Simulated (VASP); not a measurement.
# Sn (P6_3/mmc) in VASP: a series of runs, part 2 of 2

VASP 6.6.1. The steps go on from the part before.

### 3 Single point, PBEsol (25.29 Å³/atom)

This run uses another cell than the first one, of 25.29 Å³/atom.

Contents of INCAR:

```
SYSTEM = Sn
PREC     = Accurate       ! precision mode
ENCUT    = 520            ! plane-wave cutoff, eV
EDIFF    = 1E-7           ! SCF threshold, eV
ISMEAR   = -1             ! smearing method
SIGMA    = 0.1            ! smearing width, eV
LREAL    = .FALSE.        ! projectors in reciprocal space
LASPH    = .TRUE.         ! aspherical terms in the spheres
NELM     = 60             ! most SCF steps
ALGO     = Normal         ! electronic algorithm
ISIF     = 2              ! what is computed and relaxed
LWAVE    = .FALSE.        ! write WAVECAR
LCHARG   = .FALSE.        ! write CHGCAR
GGA      = PS             ! functional
NBANDS   = 36             ! bands
```

Contents of KPOINTS:

```
regular mesh
0
G
  12 12 4
  0 0 0
```

Contents of POSCAR:

```
Sn
1.0
    3.2814384706      0.0000000000      0.0000000000
   -1.6407192353      2.8418090765      0.0000000000
    0.0000000000      0.0000000000     10.8492226996
Sn
4
Direct
    1.0000000000      1.0000000000      0.0000000000
    1.0000000000      1.0000000000      0.5000000000
    0.3333333333      0.6666666667      0.2500000000
    0.6666666667      0.3333333333      0.7500000000
```

Potentials or basis: VASP PAW PBE potentials, release 64 (Sn_d).

Started as:

```sh
> cat potpaw_PBE.64/Sn_d/POTCAR > POTCAR
> mpirun -np 1 vasp_std > vasp.out
```

OUTCAR:

```text
SYSTEM = Sn
   PREC = Accurate
   ENCUT = 520
   EDIFF = 1E-7
   ISMEAR = -1
   LREAL = .FALSE.
   LASPH = .TRUE.
   NELM = 60
   ISIF = 2
   GGA = PS

 ion  position               nearest neighbor table
   1  0.000  0.000  0.000-   3 3.31   4 3.31   4 3.31   3 3.31   4 3.31   3 3.31
   2  0.000  0.000  0.500-   3 3.31   4 3.31   4 3.31   3 3.31   4 3.31   3 3.31
   3  0.333  0.667  0.250-   1 3.31   2 3.31   1 3.31   2 3.31   1 3.31   2 3.31
   4  0.667  0.333  0.750-   1 3.31   2 3.31   1 3.31   2 3.31   1 3.31   2 3.31

  LATTYP: Found a hexagonal cell.
 ALAT       =     3.2814384706
 C/A-ratio  =     3.3062398691

  Lattice vectors:

 A1 = (   3.2814384706,   0.0000000000,   0.0000000000)
 A2 = (  -1.6407192353,   2.8418090765,   0.0000000000)
 A3 = (   0.0000000000,   0.0000000000,  10.8492226996)

Analysis of symmetry for initial positions (statically):
=====================================================================
 Subroutine PRICEL returns:
 Original cell was already a primitive cell.

 Routine SETGRP: Setting up the symmetry group for a
 hexagonal supercell.

 Subroutine GETGRP returns: Found 24 space group operations
 (whereof 12 operations were pure point group operations)
[... 170 lines left out ...]

 val. band max:        8.8349688329   @ k =   0.4167   0.1667   0.0000
 cond. band min:       8.8514462285   @ k =   0.4167   0.1667   0.2500
 fundamental gap:      0.0164773956
 Fermi energy:         8.8440984498

 k-point     1 :       0.0000    0.0000    0.0000
  band No.  band energies     occupation
      1     -12.6327      2.00000
      2     -12.6304      2.00000
      3     -12.6171      2.00000
      4     -12.6171      2.00000
      5     -12.6117      2.00000
      6     -12.6093      2.00000
[... 925 lines left out ...]
     35      13.8818      0.00000
     36      15.3211      0.00000

 [... further k-points ...]

------------------------ aborting loop because EDIFF is reached ----------------------------------------

  FORCE on cell =-STRESS in cart. coord.  units (eV):
  Direction    XX          YY          ZZ          XY          YZ          ZX
  --------------------------------------------------------------------------------------
  -------------------------------------------------------------------------------------
  Total        1.7198391      1.7198391      1.4736793     -0.0000000      0.0000000      0.0000000
  in kB       27.2358302     27.2358302     23.3375783     -0.0000000      0.0000000      0.0000000
  external PRESSURE =      25.9364129 kB  Pullay stress =       0.0000000 kB

 VOLUME and BASIS-vectors are now :
 -----------------------------------------------------------------------------
  energy-cutoff  :      520.00
  volume of cell :      101.17
      direct lattice vectors                 reciprocal lattice vectors
     3.281438471  0.000000000  0.000000000     0.304744401  0.175944262  0.000000000
    -1.640719235  2.841809077  0.000000000     0.000000000  0.351888524  0.000000000
     0.000000000  0.000000000 10.849222700     0.000000000  0.000000000  0.092172502

 POSITION                                       TOTAL-FORCE (eV/Angst)
 -----------------------------------------------------------------------------------
      0.00000      0.00000      0.00000         0.000000      0.000000     -0.000000
      0.00000      0.00000      5.42461         0.000000      0.000000     -0.000000
     -0.00000      1.89454      2.71231        -0.000000      0.000000     -0.000000
      1.64072      0.94727      8.13692        -0.000000     -0.000000      0.000000
 -----------------------------------------------------------------------------------
    total drift:                               -0.000000      0.000000      0.000000

  FREE ENERGIE OF THE ION-ELECTRON SYSTEM (eV)
  ---------------------------------------------------
  free  energy   TOTEN  =       -16.9192165486 eV

  energy  without entropy=      -16.8355066657  energy(sigma->0) =      -16.87736161
```

Wall time 58 s (1 thread of Intel Xeon 6975P-C (Granite Rapids), shared host); peak memory 0.29 GiB.

Results:

| Property | Result |
| --- | --- |
| Free energy | -16.9192 eV |
| Pressure | 2.6 GPa |
| Band gap on the k mesh | zero (bands 28 and 29 overlap by 9.13 eV) |

Stress tensor (GPa, compression positive):
```
2.72 0.00 0.00
0.00 2.72 0.00
0.00 0.00 2.33
```

Caveat: the PAW data sets were made with another functional, which shifts forces and pressure a little; spin-orbit coupling is left out, which moves the levels of the heavy elements.

### 4 Single point, PBEsol (26.35 Å³/atom)

This run uses another cell than the first one, of 26.35 Å³/atom.

Contents of INCAR:

```
  PREC = Accurate
  ENCUT = 520
  EDIFF = 1E-6
  ISMEAR = -1
  SIGMA = 0.1
  LREAL = False
  LASPH = True
  NELM = 100
  ALGO = Normal
  ISIF = 2
  LWAVE = False
  LCHARG = False
  GGA = PS
  NBANDS = 36
```

Contents of KPOINTS:

```
Automatic mesh
0
Gamma
  12 12 4
```

Contents of POSCAR:

```
Sn
1.0
    3.3263952690      0.0000000000      0.0000000000
   -1.6631976345      2.8807428060      0.0000000000
    0.0000000000      0.0000000000     10.9978606590
Sn
4
Direct
    1.0000000000      1.0000000000      0.0000000000
    1.0000000000      1.0000000000      0.5000000000
    0.3333333333      0.6666666667      0.2500000000
    0.6666666667      0.3333333333      0.7500000000
```

Started as:

```sh
> cat potpaw_PBE.64/Sn_d/POTCAR > POTCAR
> mpirun -np 1 vasp_std > vasp.out
```

Wall time 77 s (1 thread of Intel Xeon 6975P-C (Granite Rapids), shared host); peak memory 0.32 GiB.

Results (log left out):

```
Free energy            : -16.9559 eV
Pressure               : 0.1 GPa
Band gap on the k mesh : zero (bands 28 and 29 overlap by 8.74 eV)
```

Stress tensor (GPa, compression positive):
```
 0.21  0.00  0.00
 0.00  0.21  0.00
 0.00  0.00 -0.07
```

Levels at points of the mesh, in eV from the Fermi level:
```csv
k point,band 25,band 26,band 27,band 28,band 29,band 30,band 31,band 32
"(0.00, 0.00, 0.00)",-4.80,0.88,0.88,6.11,6.11,6.87,6.87,7.00
"(0.50, 0.00, 0.00)",-4.54,-4.25,-2.11,-1.76,-0.36,0.51,2.23,3.60
"(0.00, 0.00, 0.50)",-2.64,-2.64,4.89,4.89,6.33,6.33,6.33,6.33
"(0.50, 0.00, 0.50)",-3.58,-3.58,-3.07,-3.07,1.37,1.37,2.59,2.59
```

Caveat: the PAW data sets were made with another functional, which shifts forces and pressure a little; spin-orbit coupling is left out, which moves the levels of the heavy elements.

### 5 Overview

```tsv
cell	gap on the mesh (eV)	pressure (GPa)
a = 3.235, b = 3.235, c = 10.696 Å, angles 90.0, 90.0, 120.0°, 4 atoms	none	5.7
a = 3.281, b = 3.281, c = 10.849 Å, angles 90.0, 90.0, 120.0°, 4 atoms	none	2.6
a = 3.326, b = 3.326, c = 10.998 Å, angles 90.0, 90.0, 120.0°, 4 atoms	none	0.1
```

Alike in all rows: task single point; level PBEsol; potentials or basis VASP PAW PBE potentials, release 64 (Sn_d); no spin polarisation; k mesh 12 × 12 × 4; cutoff (eV) 520; smearing fermi-dirac 0.1 eV.

Caveats: the PAW data sets were made with another functional, which shifts forces and pressure a little; spin-orbit coupling is left out, which moves the levels of the heavy elements; the cell stands under pressure (at least some runs).

Absolute energies hang on the potentials; compare differences alone.

The gap in the log of VASP goes by the Fermi energy; the results here count the filled bands.